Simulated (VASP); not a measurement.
# LiCl (Fm-3m) in VASP: further runs

The runs below take LiCl through single point, with PBE.

Program: VASP 6.6.1. These are calculated values, not measurements. Logs are shortened: lines on timing, memory, paths and dates and some standing lists are left out, and cuts for length are marked.

## Step 1: The cell of the first run

Symmetry: Fm-3m, No. 225, cubic system. The conventional cell has a = 5.025 Å, b = 5.025 Å, c = 5.025 Å, α = 90.00°, β = 90.00°, γ = 90.00°. Within 3.3 Å of Li (site symmetry m-3m) lie 6 Cl at 2.51 Å. Within 3.3 Å of Cl (site symmetry m-3m) lie 6 Li at 2.51 Å.

## Step 2: Single point, PBE (15.86 Å³/atom)

Input file INCAR:

```
SYSTEM = LiCl
PREC = Accurate
ENCUT = 750
EDIFF = 1E-6
ISMEAR = 0
SIGMA = 0.01
LREAL = .FALSE.
LASPH = .TRUE.
NELM = 120
ALGO = Normal
ISIF = 2
LWAVE = .FALSE.
LCHARG = .FALSE.
GGA = PE
NBANDS = 12
GGA_COMPAT = .FALSE.
```

Input file KPOINTS:

```
regular mesh
0
G
  6 6 6
  0 0 0
```

Input file POSCAR:

```
LiCl
1.0
    0.0000000000      2.5127059268      2.5127059268
    2.5127059268      0.0000000000      2.5127059268
    2.5127059268      2.5127059268      0.0000000000
Li Cl
1 1
Direct
    0.0000000000      0.0000000000      0.0000000000
    0.5000000000      0.5000000000      0.5000000000
```

Potentials or basis: VASP PAW PBE potentials, release 64 (Li_sv, Cl).

Run with:

```sh
$ cat potpaw_PBE.64/Li_sv/POTCAR potpaw_PBE.64/Cl/POTCAR > POTCAR
$ mpirun -np 1 vasp_std > vasp.out
```

OUTCAR:

```text
SYSTEM = LiCl
   PREC = Accurate
   ENCUT = 750
   EDIFF = 1E-6
   ISMEAR = 0
   LREAL = .FALSE.
   LASPH = .TRUE.
   NELM = 120
   ISIF = 2
   GGA = PE

 ion  position               nearest neighbor table
   1  0.000  0.000  0.000-   2 2.51   2 2.51   2 2.51   2 2.51   2 2.51   2 2.51
   2  0.500  0.500  0.500-   1 2.51   1 2.51   1 2.51   1 2.51   1 2.51   1 2.51

  LATTYP: Found a face centered cubic cell.
 ALAT       =     5.0254118536

  Lattice vectors:

 A1 = (   0.0000000000,   2.5127059268,   2.5127059268)
 A2 = (   2.5127059268,   0.0000000000,   2.5127059268)
 A3 = (   2.5127059268,   2.5127059268,   0.0000000000)

Analysis of symmetry for initial positions (statically):
=====================================================================
 Subroutine PRICEL returns:
 Original cell was already a primitive cell.

 Routine SETGRP: Setting up the symmetry group for a
 face centered cubic supercell.

 Subroutine GETGRP returns: Found 48 space group operations
 (whereof 48 operations were pure point group operations)
 out of a pool of 48 trial point group operations.

The static configuration has the point symmetry O_h .

Analysis of symmetry for dynamics (positions and initial velocities):
=====================================================================
 Subroutine PRICEL returns:
 Original cell was already a primitive cell.

 Routine SETGRP: Setting up the symmetry group for a
 face centered cubic supercell.

 Subroutine GETGRP returns: Found 48 space group operations
 (whereof 48 operations were pure point group operations)
 out of a pool of 48 trial point group operations.

The dynamic configuration has the point symmetry O_h .

 Subroutine INISYM returns: Found 48 space group operations
 (whereof 48 operations are pure point group operations),
 and found     1 'primitive' translations

----------------------------------------------------------------------------------------

                                     Primitive cell

  volume of cell :      31.7289

  direct lattice vectors                    reciprocal lattice vectors
     0.000000000  2.512705927  2.512705927    -0.198988666  0.198988666  0.198988666
     2.512705927  0.000000000  2.512705927     0.198988666 -0.198988666  0.198988666
     2.512705927  2.512705927  0.000000000     0.198988666  0.198988666 -0.198988666

  length of vectors
     3.553502800  3.553502800  3.553502800     0.344658479  0.344658479  0.344658479

  position of ions in fractional coordinates (direct lattice)
     0.000000000  0.000000000  0.000000000
     0.500000000  0.500000000  0.500000000
[... 79 lines left out ...]
   NELECT =      10.0000    total number of electrons
   NUPDOWN=      -1.0000    fix difference up-down
   EMIN   =  10.00;   EMAX   =-10.00  energy-range for DOS
   EFERMI =   0.00;   METHOD = LEGACY
   ISMEAR =     0;   SIGMA  =   0.01  broadening in eV -4-tet -1-fermi 0-gaus
   EFERMI_NEDOS =   21; number of points for ismear=-14 and -15
   IALGO  =     38    algorithm
   IMIX   =      4    mixing-type and parameters
     AMIX     =   0.40;   BMIX     =  1.00
     AMIX_MAG =   1.60;   BMIX_MAG =  1.00
  volume/ion in A,a.u.               =      15.86       107.06
  Fermi-wavevector in a.u.,A,eV,Ry     =   1.114097  2.105339 16.887729  1.241213
  Thomas-Fermi vector in A             =   2.250689
   LORBIT       =      0    0 simple, 1 ext, 2 COOP (PROOUT), +10 PAW based schemes
   GGA     = PE    functional components
   LHFCALC =     F    Hartree Fock is set to
   AEXX    =    0.0000 exact exchange contribution
   IVDW    =     0    specifies the selected vdW correction
   LEPSILON=     F    determine dielectric tensor
   LRPA    =     F    only Hartree local field effects (RPA)
 non-spin polarized calculation
 Gauss-broadening in eV      SIGMA  =   0.01
  energy-cutoff  :      750.00
  volume of cell :       31.73
 maximum number of plane-waves:      1492
   NGX = 15   NGY = 15   NGZ = 15

 number of electron      10.0000000 magnetization

 number of electron       9.9999999 magnetization

 Free energy of the ion-electron system (eV)
  ---------------------------------------------------
  ext. energy  EPLUGINS =         0.00000000
  ---------------------------------------------------
  free energy    TOTEN  =        -7.36482221 eV

  energy without entropy =       -7.36482221  energy(sigma->0) =       -7.36482221

 E-fermi :   1.2051     XC(G=0):  -8.9993

 val. band max:        1.0584885249   @ k =   0.0000   0.0000   0.0000
 cond. band min:       7.7616892927   @ k =   0.0000   0.0000   0.0000
 fundamental gap:      6.7032007677
 Fermi energy:         1.2051289426

 k-point     1 :       0.0000    0.0000    0.0000
  band No.  band energies     occupation
      1     -42.3564      2.00000
      2     -12.5660      2.00000
      3       1.0585      2.00000
      4       1.0585      2.00000
      5       1.0585      2.00000
      6       7.7617      0.00000
      7      13.0431      0.00000
      8      13.0431      0.00000
      9      13.0431      0.00000
     10      15.8505      0.00000
     11      15.8515      0.00000
     12      15.9608      0.00000
[... 211 lines left out ...]
 k-point    16 :      -0.3333    0.5000    0.1667
  band No.  band energies     occupation
      1     -42.3515      2.00000
      2     -11.6276      2.00000
      3      -1.7308      2.00000
      4      -0.7749      2.00000
      5      -0.1211      2.00000
      6       9.9551      0.00000
      7      10.5122      0.00000
      8      12.6539      0.00000
      9      12.8479      0.00000
     10      16.4594      0.00000
     11      18.6888      0.00000
     12      20.0185      0.00000

------------------------ aborting loop because EDIFF is reached ----------------------------------------

  FORCE on cell =-STRESS in cart. coord.  units (eV):
  Direction    XX          YY          ZZ          XY          YZ          ZX
  --------------------------------------------------------------------------------------
  -------------------------------------------------------------------------------------
  Total        0.5222680      0.5222680      0.5222680      0.0000000      0.0000000     -0.0000000
  in kB       26.3723590     26.3723590     26.3723590      0.0000000      0.0000000     -0.0000000
  external PRESSURE =      26.3723590 kB  Pullay stress =       0.0000000 kB

 VOLUME and BASIS-vectors are now :
 -----------------------------------------------------------------------------
  energy-cutoff  :      750.00
  volume of cell :       31.73
      direct lattice vectors                 reciprocal lattice vectors
     0.000000000  2.512705927  2.512705927    -0.198988666  0.198988666  0.198988666
     2.512705927  0.000000000  2.512705927     0.198988666 -0.198988666  0.198988666
     2.512705927  2.512705927  0.000000000     0.198988666  0.198988666 -0.198988666

 POSITION                                       TOTAL-FORCE (eV/Angst)
 -----------------------------------------------------------------------------------
      0.00000      0.00000      0.00000         0.000000      0.000000     -0.000000
      2.51271      2.51271      2.51271         0.000000      0.000000      0.000000
 -----------------------------------------------------------------------------------
    total drift:                               -0.000000     -0.000000      0.000000

  FREE ENERGIE OF THE ION-ELECTRON SYSTEM (eV)
  ---------------------------------------------------
  free  energy   TOTEN  =        -7.3648222131 eV

  energy  without entropy=       -7.3648222131  energy(sigma->0) =       -7.36482221
```

OSZICAR:

```text
N       E                     dE             d eps       ncg     rms          rms(c)
DAV:   1     0.506450297835E+02    0.50645E+02   -0.52216E+03   384   0.101E+03
DAV:   2    -0.433601744264E+01   -0.54981E+02   -0.52215E+02   500   0.164E+02
DAV:   3    -0.735382345435E+01   -0.30178E+01   -0.30086E+01   504   0.387E+01
DAV:   4    -0.742255737216E+01   -0.68734E-01   -0.68708E-01   512   0.621E+00
DAV:   5    -0.742480131039E+01   -0.22439E-02   -0.22439E-02   524   0.748E-01    0.248E+00
DAV:   6    -0.736031504364E+01    0.64486E-01   -0.13540E-01   460   0.174E+00    0.177E+00
DAV:   7    -0.736121287726E+01   -0.89783E-03   -0.46936E-02   556   0.119E+00    0.932E-01
DAV:   8    -0.736480896391E+01   -0.35961E-02   -0.57880E-03   452   0.559E-01    0.148E-01
DAV:   9    -0.736477296006E+01    0.36004E-04   -0.15808E-04   484   0.924E-02    0.447E-02
DAV:  10    -0.736482189239E+01   -0.48932E-04   -0.88007E-05   452   0.663E-02    0.432E-02
DAV:  11    -0.736482221314E+01   -0.32075E-06   -0.97573E-06   500   0.199E-02
   1 F= -.73648222E+01 E0= -.73648222E+01  d E =-.320496E-97
```

Wall time 13 s (1 thread of Intel Xeon 8259CL, shared host); peak memory 0.17 GiB.

Results:

- Free energy: -7.3648 eV
- Pressure: 2.6 GPa
- Band gap on the k mesh: 6.70 eV

A k mesh can miss the band edges.

## Step 3: Single point, PBE (15.03 Å³/atom)

This run uses another cell than the first one, of 15.03 Å³/atom.

Input file INCAR:

```
  PREC = Accurate
  ENCUT = 750
  EDIFF = 1E-6
  ISMEAR = 0
  SIGMA = 0.01
  LREAL = F
  LASPH = T
  NELM = 120
  ALGO = Normal
  ISIF = 2
  LWAVE = F
  LCHARG = F
  GGA = PE
  NBANDS = 12
  GGA_COMPAT = F
```

Input file KPOINTS:

```
regular mesh
0
Gamma
  6 6 6
```

Input file POSCAR:

```
LiCl
1.0
    0.0000000000      2.4678265496      2.4678265496
    2.4678265496      0.0000000000      2.4678265496
    2.4678265496      2.4678265496      0.0000000000
Li Cl
1 1
Direct
    0.0000000000      0.0000000000      0.0000000000
    0.5000000000      0.5000000000      0.5000000000
```

Potentials or basis: VASP PAW PBE potentials, release 64 (Li_sv, Cl).

Run with:

```sh
$ cat potpaw_PBE.64/Li_sv/POTCAR potpaw_PBE.64/Cl/POTCAR > POTCAR
$ mpirun -np 1 vasp_std > vasp.out
```

It took 13 s on 1 thread of Intel Xeon 8259CL, shared host; peak memory 0.17 GiB.

It converged, with:

```yaml
Free_energy: -7.3238 eV
Pressure: 5.2 GPa
Band_gap_on_the_k_mesh: 6.87 eV (least direct gap 7.06 eV)
```

Levels at points of the mesh, in eV from the valence-band top:
```csv
k point,band 2,band 3,band 4,band 5,band 6,band 7,band 8,band 9
"(0.00, 0.00, 0.00)",-13.84,0.00,0.00,0.00,7.06,12.01,12.01,12.01
"(0.50, 0.00, 0.00)",-13.10,-3.31,-0.31,-0.31,6.87,9.53,9.53,14.22
"(0.50, 0.50, 0.00)",-12.77,-3.46,-1.33,-1.33,8.09,8.12,13.48,15.04
```

Caveat: the cell stands under pressure. A k mesh can miss the band edges.

## Step 4: Single point, PBE

This run uses another cell than the first one, of 16.70 Å³/atom.

Input file INCAR:

```
SYSTEM = LiCl
PREC     = Accurate       ! precision mode
ENCUT    = 750            ! plane-wave cutoff, eV
EDIFF    = 1E-6           ! SCF threshold, eV
ISMEAR   = 0              ! smearing method
SIGMA    = 0.01           ! smearing width, eV
LREAL    = .False.        ! projectors in reciprocal space
LASPH    = .True.         ! aspherical terms in the spheres
NELM     = 120            ! most SCF steps
ALGO     = Normal         ! electronic algorithm
ISIF     = 2              ! what is computed and relaxed
LWAVE    = .False.        ! write WAVECAR
LCHARG   = .False.        ! write CHGCAR
GGA      = PE             ! functional
NBANDS   = 12             ! bands
GGA_COMPAT= .False.
```

Input file KPOINTS:

```
Automatic mesh
0
Gamma
  6 6 6
  0 0 0
```

Input file POSCAR:

```
LiCl
1.0
    0.0000000000      2.5560369580      2.5560369580
    2.5560369580      0.0000000000      2.5560369580
    2.5560369580      2.5560369580      0.0000000000
Li Cl
1 1
Direct
    0.0000000000      0.0000000000      0.0000000000
    0.5000000000      0.5000000000      0.5000000000
```

Potentials or basis: VASP PAW PBE potentials, release 64 (Li_sv, Cl).

Run with:

```sh
$ cat potpaw_PBE.64/Li_sv/POTCAR potpaw_PBE.64/Cl/POTCAR > POTCAR
$ mpirun -np 1 vasp_std > vasp.out
```

OUTCAR:

```text
SYSTEM = LiCl
   PREC = Accurate
   ENCUT = 750
   EDIFF = 1E-6
   ISMEAR = 0
   LREAL = .False.
   LASPH = .True.
   NELM = 120
   ISIF = 2
   GGA = PE

 ion  position               nearest neighbor table
   1  0.000  0.000  0.000-   2 2.56   2 2.56   2 2.56   2 2.56   2 2.56   2 2.56
   2  0.500  0.500  0.500-   1 2.56   1 2.56   1 2.56   1 2.56   1 2.56   1 2.56

  LATTYP: Found a face centered cubic cell.
 ALAT       =     5.1120739160

  Lattice vectors:

 A1 = (   0.0000000000,   2.5560369580,   2.5560369580)
 A2 = (   2.5560369580,   0.0000000000,   2.5560369580)
[... 415 lines left out ...]

  FORCE on cell =-STRESS in cart. coord.  units (eV):
  Direction    XX          YY          ZZ          XY          YZ          ZX
  --------------------------------------------------------------------------------------
  -------------------------------------------------------------------------------------
  Total        0.1383803      0.1383803      0.1383803     -0.0000000      0.0000000     -0.0000000
  in kB        6.6382466      6.6382466      6.6382466     -0.0000000      0.0000000     -0.0000000
  external PRESSURE =       6.6382466 kB  Pullay stress =       0.0000000 kB

 VOLUME and BASIS-vectors are now :
 -----------------------------------------------------------------------------
  energy-cutoff  :      750.00
  volume of cell :       33.40
      direct lattice vectors                 reciprocal lattice vectors
     0.000000000  2.556036958  2.556036958    -0.195615325  0.195615325  0.195615325
     2.556036958  0.000000000  2.556036958     0.195615325 -0.195615325  0.195615325
     2.556036958  2.556036958  0.000000000     0.195615325  0.195615325 -0.195615325

 POSITION                                       TOTAL-FORCE (eV/Angst)
 -----------------------------------------------------------------------------------
      0.00000      0.00000      0.00000         0.000000     -0.000000      0.000000
      2.55604      2.55604      2.55604        -0.000000      0.000000      0.000000
 -----------------------------------------------------------------------------------
    total drift:                               -0.000000     -0.000000      0.000000

  FREE ENERGIE OF THE ION-ELECTRON SYSTEM (eV)
  ---------------------------------------------------
  free  energy   TOTEN  =        -7.3821141323 eV

  energy  without entropy=       -7.3821141323  energy(sigma->0) =       -7.38211413
```

OSZICAR:

```text
N       E                     dE             d eps       ncg     rms          rms(c)
DAV:   1     0.491235151020E+02    0.49124E+02   -0.49200E+03   384   0.989E+02
DAV:   2    -0.447552209657E+01   -0.53599E+02   -0.51157E+02   480   0.163E+02
DAV:   3    -0.737808480973E+01   -0.29026E+01   -0.28944E+01   480   0.396E+01
DAV:   4    -0.744526580336E+01   -0.67181E-01   -0.67152E-01   576   0.602E+00
DAV:   5    -0.744576763574E+01   -0.50183E-03   -0.50182E-03   472   0.483E-01    0.241E+00
DAV:   6    -0.737678248805E+01    0.68985E-01   -0.14988E-01   480   0.179E+00    0.171E+00
DAV:   7    -0.737810100446E+01   -0.13185E-02   -0.47908E-02   552   0.118E+00    0.923E-01
DAV:   8    -0.738208581398E+01   -0.39848E-02   -0.63974E-03   472   0.589E-01    0.154E-01
DAV:   9    -0.738205321063E+01    0.32603E-04   -0.18537E-04   476   0.995E-02    0.532E-02
DAV:  10    -0.738211740275E+01   -0.64192E-04   -0.10788E-04   432   0.706E-02    0.497E-02
DAV:  11    -0.738211413092E+01    0.32718E-05   -0.12765E-05   528   0.217E-02    0.200E-03
DAV:  12    -0.738211413233E+01   -0.14021E-08   -0.44902E-07   400   0.500E-03
   1 F= -.73821141E+01 E0= -.73821141E+01  d E =-.380961E-54
```

It took 18 s on 1 thread of Intel Xeon 8259CL, shared host; peak memory 0.17 GiB.

What came out:

```yaml
Free_energy: -7.3821 eV
Pressure: 0.7 GPa
Band_gap_on_the_k_mesh: 6.39 eV
```

Levels at points of the mesh, in eV from the valence-band top:
```csv
k point,band 2,band 3,band 4,band 5,band 6,band 7,band 8,band 9
"(0.00, 0.00, 0.00)",-13.43,0.00,0.00,0.00,6.39,11.95,11.95,11.95
"(0.50, 0.00, 0.00)",-12.85,-2.85,-0.26,-0.26,6.77,9.51,9.51,13.08
"(0.50, 0.50, 0.00)",-12.60,-2.94,-1.12,-1.12,7.90,8.28,12.53,14.20
```

## Step 5: Single point, PBE (17.53 Å³/atom)

This run uses another cell than the first one, of 17.53 Å³/atom.

Input file INCAR:

```
ALGO = Normal
EDIFF = 1E-6
ENCUT = 750
GGA = PE
GGA_COMPAT = F
ISIF = 2
ISMEAR = 0
LASPH = T
LCHARG = T
LELF = T
LREAL = F
LVHAR = T
LWAVE = F
NBANDS = 12
NELM = 120
PREC = Accurate
SIGMA = 0.01
```

Input file KPOINTS:

```
k-points
0
Gamma
  6 6 6
```

Input file POSCAR:

```
LiCl
1.0
    0.0000000000      2.5979466520      2.5979466520
    2.5979466520      0.0000000000      2.5979466520
    2.5979466520      2.5979466520      0.0000000000
Li Cl
1 1
Direct
    0.0000000000      0.0000000000      0.0000000000
    0.5000000000      0.5000000000      0.5000000000
```

Run with:

```sh
$ cat potpaw_PBE.64/Li_sv/POTCAR potpaw_PBE.64/Cl/POTCAR > POTCAR
$ mpirun -np 1 vasp_std > vasp.out
```

It took 25 s on 1 thread of Intel Xeon 8259CL, shared host; peak memory 0.2 GiB.

Results (log left out):

* Free energy: -7.3811 eV
* Pressure: -0.9 GPa
* Band gap on the k mesh: 6.12 eV

Levels at points of the mesh, in eV from the valence-band top:
```csv
k point,band 2,band 3,band 4,band 5,band 6,band 7,band 8,band 9
"(0.00, 0.00, 0.00)",-13.27,0.00,0.00,0.00,6.12,11.90,11.90,11.90
"(0.50, 0.00, 0.00)",-12.75,-2.66,-0.24,-0.24,6.72,9.48,9.48,12.58
"(0.50, 0.50, 0.00)",-12.53,-2.72,-1.03,-1.03,7.79,8.35,12.12,13.83
```

## Step 6: Overview

```csv
cell,gap on the mesh (eV),pressure (GPa)
"a = 3.554 Å, angles 60.0°, 2 atoms",6.70,2.6
"a = 3.490 Å, angles 60.0°, 2 atoms",6.87,5.2
"a = 3.615 Å, angles 60.0°, 2 atoms",6.39,0.7
"a = 3.674 Å, angles 60.0°, 2 atoms",6.12,-0.9
```

Alike in all rows: task single point; level PBE; potentials or basis VASP PAW PBE potentials, release 64 (Li_sv, Cl); no spin polarisation; k mesh 6 × 6 × 6; cutoff (eV) 750; smearing gaussian 0.01 eV.

Caveats: the cell stands under pressure (at least some runs).

Absolute energies hang on the potentials; compare differences alone.
